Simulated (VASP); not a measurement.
# HfB3Ir (P-6m2) in VASP: single point with PBE

Aim: the single point of HfB3Ir with PBE.

Everything below comes from runs of VASP 6.6.1. Logs are shortened: lines on timing, memory, paths and dates and some standing lists are left out, and cuts for length are marked.

## 1. The cell of the first run

Symmetry: P-6m2, No. 187, hexagonal system. The conventional cell has a = 4.190 Å, b = 4.190 Å, c = 5.249 Å, α = 90.00°, β = 90.00°, γ = 120.00°. Hf (site symmetry -6m2) has 2 Ir at 2.62 Å and 12 B at 3.37 Å within 3.5 Å. B (site symmetry mm2) has 2 B at 1.66 Å and 2 Ir at 2.11 Å within 2.2 Å. Within 2.8 Å of Ir (site symmetry -6m2) lie 6 B at 2.11 Å and 2 Hf at 2.62 Å.

The cell was generated, and may not be a known phase.

## 2. Single point, PBE, collinear spin

File INCAR:

```
ALGO = Normal
EDIFF = 1E-6
ENCUT = 500
GGA = PE
GGA_COMPAT = F
ISIF = 2
ISMEAR = 0
ISPIN = 2
LASPH = T
LCHARG = T
LELF = T
LMAXMIX = 4
LORBIT = 11
LREAL = F
LVHAR = T
LWAVE = F
MAGMOM = 0 0 0 0 1
NBANDS = 26
NELM = 200
PREC = Accurate
SIGMA = 0.1
```

File KPOINTS:

```
k-points
0
Gamma
  6 6 4
```

File POSCAR:

```
HfB3Ir
1.0
    4.1901187312      0.0000000000      0.0000000000
   -2.0950593656      3.6287492661      0.0000000000
    0.0000000000      0.0000000000      5.2491934401
Hf B Ir
1 3 1
Direct
    0.0000000000      0.0000000000      0.5000000000
    0.4656194906      0.5343805094      0.0000000000
    0.4656194906      0.9312389812      0.0000000000
    0.0687610188      0.5343805094      0.0000000000
    0.0000000000      0.0000000000      0.0000000000
```

Potentials or basis: VASP PAW PBE potentials, release 64 (Hf_pv, B, Ir).

On the command line:

```bash
$ cat potpaw_PBE.64/Hf_pv/POTCAR potpaw_PBE.64/B/POTCAR potpaw_PBE.64/Ir/POTCAR > POTCAR
$ mpirun -np 1 vasp_std > vasp.out
```

OUTCAR:

```text
EDIFF = 1E-6
   ENCUT = 500
   GGA = PE
   ISIF = 2
   ISMEAR = 0
   ISPIN = 2
   LASPH = T
   LORBIT = 11
   LREAL = F
   NELM = 200
   PREC = Accurate

 ion  position               nearest neighbor table
   1  0.000  0.000  0.500-   5 2.62   5 2.62
   2  0.466  0.534  0.000-   4 1.66   3 1.66   5 2.11   5 2.11
   3  0.466  0.931  0.000-   2 1.66   4 1.66   5 2.11   5 2.11
   4  0.069  0.534  0.000-   2 1.66   3 1.66   5 2.11   5 2.11
   5  0.000  0.000  0.000-   3 2.11   3 2.11   4 2.11   2 2.11   2 2.11   4 2.11   1 2.62   1 2.62

  LATTYP: Found a hexagonal cell.
 ALAT       =     4.1901187312
 C/A-ratio  =     1.2527552981

  Lattice vectors:

 A1 = (   4.1901187312,   0.0000000000,   0.0000000000)
 A2 = (  -2.0950593656,   3.6287492661,   0.0000000000)
 A3 = (   0.0000000000,   0.0000000000,   5.2491934401)

Analysis of symmetry for initial positions (statically):
=====================================================================
 Subroutine PRICEL returns:
 Original cell was already a primitive cell.

 Routine SETGRP: Setting up the symmetry group for a
 hexagonal supercell.

 Subroutine GETGRP returns: Found 12 space group operations
 (whereof 12 operations were pure point group operations)
 out of a pool of 24 trial point group operations.

The static configuration has the point symmetry D_3h.

Analysis of symmetry for dynamics (positions and initial velocities):
=====================================================================
 Subroutine PRICEL returns:
 Original cell was already a primitive cell.

 Routine SETGRP: Setting up the symmetry group for a
 hexagonal supercell.

 Subroutine GETGRP returns: Found 12 space group operations
 (whereof 12 operations were pure point group operations)
 out of a pool of 24 trial point group operations.

The dynamic configuration has the point symmetry D_3h.

Analysis of structural, dynamic, and magnetic symmetry:
=====================================================================
 Subroutine PRICEL returns:
 Original cell was already a primitive cell.

 Routine SETGRP: Setting up the symmetry group for a
 hexagonal supercell.

 Subroutine GETGRP returns: Found 12 space group operations
 (whereof 12 operations were pure point group operations)
 out of a pool of 24 trial point group operations.

The overall configuration has the point symmetry D_3h.

 Subroutine INISYM returns: Found 12 space group operations
 (whereof 12 operations are pure point group operations),
 and found     1 'primitive' translations

----------------------------------------------------------------------------------------

                                     Primitive cell

  volume of cell :      79.8134

  direct lattice vectors                    reciprocal lattice vectors
     4.190118731  0.000000000  0.000000000     0.238656722  0.137788523  0.000000000
    -2.095059366  3.628749266  0.000000000     0.000000000  0.275577045  0.000000000
     0.000000000  0.000000000  5.249193440     0.000000000  0.000000000  0.190505458

  length of vectors
     4.190118731  4.190118731  5.249193440     0.275577045  0.275577045  0.190505458

  position of ions in fractional coordinates (direct lattice)
     0.000000000  0.000000000  0.500000000
     0.465619491  0.534380509  0.000000000
     0.465619491  0.931238981  0.000000000
     0.068761019  0.534380509  0.000000000
     0.000000000  0.000000000  0.000000000

  ion indices of the primitive-cell ions
   primitive index   ion index
                 1           1
                 2           2
                 3           3
                 4           4
                 5           5

----------------------------------------------------------------------------------------

 KPOINTS: k-points

Automatic generation of k-mesh.
 Grid dimensions read from file:
 generate k-points for:    6    6    4

 Generating k-lattice:

  Cartesian coordinates                     Fractional coordinates (reciprocal lattice)
     0.039776120  0.022964754  0.000000000     0.166666667 -0.000000000  0.000000000
     0.000000000  0.045929508  0.000000000     0.000000000  0.166666667  0.000000000
     0.000000000  0.000000000  0.047626364     0.000000000  0.000000000  0.250000000

  Length of vectors
     0.045929508  0.045929508  0.047626364

  Shift w.r.t. Gamma in fractional coordinates (k-lattice)
     0.000000000  0.000000000  0.000000000

 Subroutine IBZKPT returns following result:
 ===========================================

 Found     21 irreducible k-points:

 Following reciprocal coordinates:
            Coordinates               Weight
  0.000000  0.000000  0.000000      1.000000
  0.166667 -0.000000  0.000000      6.000000
  0.333333 -0.000000  0.000000      6.000000
  0.500000 -0.000000  0.000000      3.000000
  0.166667  0.166667  0.000000      6.000000
  0.333333  0.166667  0.000000     12.000000
[... 13 lines left out ...]
  0.333333  0.166667  0.500000     12.000000
  0.333333  0.333333  0.500000      2.000000
   k-points           NKPTS =     21   k-points in BZ     NKDIM =     21   number of bands    NBANDS=     26
   number of dos      NEDOS =    301   number of ions     NIONS =      5
   total plane-waves  NPLWV =  40960
   dimension x,y,z NGX =    32 NGY =   32 NGZ =   40
   dimension x,y,z NGXF=    64 NGYF=   64 NGZF=   80
   ions per type =               1   3   1
   NGX,Y,Z   is equivalent  to a cutoff of  12.70, 12.70, 12.67 a.u.
   NGXF,Y,Z  is equivalent  to a cutoff of  25.39, 25.39, 25.34 a.u.
 SYSTEM =  unknown system
   PREC   = accura    normal or accurate (medium, high low for compatibility)
   ISTART =      0    job   : 0-new  1-cont  2-samecut
   ICHARG =      2    charge: 1-file 2-atom 10-const
   ISPIN  =      2    spin polarized calculation?
   LNONCOLLINEAR =      F non collinear calculations
   LSORBIT =      F    spin-orbit coupling
   LASPH  =      T    aspherical Exc in radial PAW
   ENCUT  =  500.0 eV  36.75 Ry    6.06 a.u.   7.64  7.64  9.57*2*pi/ulx,y,z
   NELM   =    200;   NELMIN=  2; NELMDL= -5     # of ELM steps
   EDIFF  = 0.1E-05   stopping-criterion for ELM
   LREAL  =      F    real-space projection
   EDIFFG = 0.1E-04   stopping-criterion for IOM
   NSW    =      0    number of steps for IOM
   IBRION =     -1    ionic relax: 0-MD 1-quasi-New 2-CG
   NFREE  =      0    steps in history (QN), initial steepest desc. (CG)
   ISIF   =      2    stress and relaxation
   ISYM   =      2    0-nonsym 1-usesym 2-fastsym
   POTIM  = 0.5000    time-step for ionic-motion
   TEBEG  =    0.0;   TEEND  =   0.0 temperature during run
   PSTRESS=    0.0 pullay stress
   NELECT =      28.0000    total number of electrons
   NUPDOWN=      -1.0000    fix difference up-down
   EMIN   =  10.00;   EMAX   =-10.00  energy-range for DOS
   EFERMI =   0.00;   METHOD = LEGACY
   ISMEAR =     0;   SIGMA  =   0.10  broadening in eV -4-tet -1-fermi 0-gaus
   EFERMI_NEDOS =   21; number of points for ismear=-14 and -15
   IALGO  =     38    algorithm
   IMIX   =      4    mixing-type and parameters
     AMIX     =   0.40;   BMIX     =  1.00
     AMIX_MAG =   1.60;   BMIX_MAG =  1.00
  volume/ion in A,a.u.               =      15.96       107.72
  Fermi-wavevector in a.u.,A,eV,Ry     =   1.154611  2.181898 18.138276  1.333126
  Thomas-Fermi vector in A             =   2.291246
   LORBIT       =     11    0 simple, 1 ext, 2 COOP (PROOUT), +10 PAW based schemes
   GGA     = PE    functional components
   LHFCALC =     F    Hartree Fock is set to
   AEXX    =    0.0000 exact exchange contribution
   IVDW    =     0    specifies the selected vdW correction
   LEPSILON=     F    determine dielectric tensor
   LRPA    =     F    only Hartree local field effects (RPA)
 spin polarized calculation
 Gauss-broadening in eV      SIGMA  =   0.10
  energy-cutoff  :      500.00
  volume of cell :       79.81
 maximum number of plane-waves:      2065
 NGX is ok and might be reduce to    32

 number of electron      27.9999998 magnetization       0.1630725

 number of electron      27.9999998 magnetization      -0.0240560

 Free energy of the ion-electron system (eV)
  ---------------------------------------------------
  ext. energy  EPLUGINS =         0.00000000
  ---------------------------------------------------
  free energy    TOTEN  =       -36.35511396 eV

  energy without entropy =      -36.33478580  energy(sigma->0) =      -36.34494988

 E-fermi :   4.4443     XC(G=0): -10.3403

 val. band max:        4.4409239792   @ k =   0.1667   0.1667   0.2500
 cond. band min:       4.4531094474   @ k =   0.1667   0.1667   0.2500
 fundamental gap:      0.0121854682
 Fermi energy:         4.4443005310

 spin component 1

 k-point     1 :       0.0000    0.0000    0.0000
  band No.  band energies     occupation
      1     -27.8244      1.00000
      2     -27.8244      1.00000
      3     -27.7279      1.00000
      4      -8.5470      1.00000
      5      -2.4744      1.00000
      6      -2.4744      1.00000
[... 598 lines left out ...]
     25      11.2151      0.00000
     26      13.0635      0.00000
 Fermi energy:         4.4443005310

 spin component 2

 k-point     1 :       0.0000    0.0000    0.0000
  band No.  band energies     occupation
      1     -27.8319      1.00000
      2     -27.8319      1.00000
      3     -27.7320      1.00000
      4      -8.5477      1.00000
      5      -2.4750      1.00000
      6      -2.4750      1.00000
[... 598 lines left out ...]
     25      11.2034      0.00000
     26      13.0626      0.00000

------------------------ aborting loop because EDIFF is reached ----------------------------------------

  FORCE on cell =-STRESS in cart. coord.  units (eV):
  Direction    XX          YY          ZZ          XY          YZ          ZX
  --------------------------------------------------------------------------------------
  -------------------------------------------------------------------------------------
  Total        0.1356236      0.1356236     -0.4435090      0.0000000      0.0000000      0.0000000
  in kB        2.7225131      2.7225131     -8.9030152      0.0000000      0.0000000      0.0000000
  external PRESSURE =      -1.1526630 kB  Pullay stress =       0.0000000 kB

 VOLUME and BASIS-vectors are now :
 -----------------------------------------------------------------------------
  energy-cutoff  :      500.00
  volume of cell :       79.81
      direct lattice vectors                 reciprocal lattice vectors
     4.190118731  0.000000000  0.000000000     0.238656722  0.137788523  0.000000000
    -2.095059366  3.628749266  0.000000000     0.000000000  0.275577045  0.000000000
     0.000000000  0.000000000  5.249193440     0.000000000  0.000000000  0.190505458

 POSITION                                       TOTAL-FORCE (eV/Angst)
 -----------------------------------------------------------------------------------
      0.00000      0.00000      2.62460        -0.000000      0.000000      0.000000
      0.83144      1.93913      0.00000        -0.017433      0.010065      0.000000
     -0.00000      3.37923      0.00000         0.000000     -0.020130     -0.000000
     -0.83144      1.93913      0.00000         0.017433      0.010065      0.000000
      0.00000      0.00000      0.00000        -0.000000      0.000000      0.000000
 -----------------------------------------------------------------------------------
    total drift:                               -0.000000      0.000000      0.000000

  FREE ENERGIE OF THE ION-ELECTRON SYSTEM (eV)
  ---------------------------------------------------
  free  energy   TOTEN  =       -36.3551139616 eV

  energy  without entropy=      -36.3347858022  energy(sigma->0) =      -36.34494988

 total charge

# of ion       s       p       d       tot
------------------------------------------
    1        0.368   6.218   1.325   7.911
    2        0.690   1.188   0.000   1.878
    3        0.690   1.188   0.000   1.878
    4        0.690   1.188   0.000   1.878
    5        0.829   1.087   7.286   9.202
--------------------------------------------------
tot          3.266  10.869   8.611  22.746

 magnetization (x)

# of ion       s       p       d       tot
------------------------------------------
    1       -0.000  -0.001  -0.009  -0.011
    2        0.000  -0.000   0.000  -0.000
    3        0.000  -0.000   0.000  -0.000
    4        0.000  -0.000   0.000  -0.000
    5        0.000  -0.001  -0.002  -0.002
--------------------------------------------------
tot         -0.000  -0.002  -0.011  -0.013
```

Wall time 77 s (1 thread of Intel Xeon (Emerald Rapids), shared host); peak memory 0.27 GiB.

What came out:

| Item | Value |
| --- | --- |
| Free energy | -36.3551 eV |
| Pressure | -0.1 GPa |
| Largest force | 0.020 eV/Å |
| Band gap on the k mesh | zero (filled and empty bands overlap) |
| Net moment | -0.02 μB per cell |
| Valence electrons inside the program's atomic spheres | Hf 7.91; B 1.88; Ir 9.20 |

Forces on the atoms (eV/Å):
```
Hf   0.000  0.000  0.000
B   -0.017  0.010  0.000
B    0.000 -0.020  0.000
B    0.017  0.010  0.000
Ir   0.000  0.000  0.000
```

Caveat: spin-orbit coupling is left out, which moves the levels of the heavy elements.
